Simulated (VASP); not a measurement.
Input of a VASP 6.6.1 run:

INCAR

```
PREC = Accurate ; ENCUT = 600
EDIFF = 1E-6 ; ISMEAR = 0
SIGMA = 0.1 ; LREAL = False
LASPH = True ; NELM = 100
ALGO = Normal ; ISIF = 3
LWAVE = False ; LCHARG = False
GGA = PE ; IBRION = 2
NSW = 90 ; EDIFFG = -0.04
```

The input KPOINTS:

```
regular mesh
0
Gamma
  6 6 6
```

File POSCAR:

```
CuH3
1.0
    3.1048728171      0.0000000000      0.0000000000
    0.0000000000      3.1048728171      0.0000000000
    0.0000000000      0.0000000000      3.0729590581
Cu H
1 3
Direct
    0.0000000000      0.0000000000      0.0000000000
    0.0000000000      0.5000000000      0.5000000000
    0.5000000000      0.0000000000      0.5000000000
    0.5000000000      0.5000000000      0.0000000000
```

Potentials or basis: VASP PAW PBE potentials, release 64 (Cu, H).

Run with:

```console
$ cat potpaw_PBE.64/Cu/POTCAR potpaw_PBE.64/H/POTCAR > POTCAR
$ mpirun -np 1 vasp_std > vasp.out
```

(1) What does it give for the space group after relaxing (to 0.1 Å)?

(2) Predict the relaxed volume.

(3) Predict the relaxed cell.

Answers

(1) Pm-3m (No. 221).

(2) 5.30 Å³/atom.

(3) a = 2.776 Å, b = 2.776 Å, c = 2.749 Å, α = 90.00°, β = 90.00°, γ = 90.00°.

Caveat: the volume moved by over 15 % at a fixed basis, so the end points are rough.

Time and hardware: a run of the PBE cell relaxation behind this (4 atoms in its input) took 26 s of wall time on one MPI rank of Intel Xeon 6975P-C (Granite Rapids). The host was shared, so the time is rough.
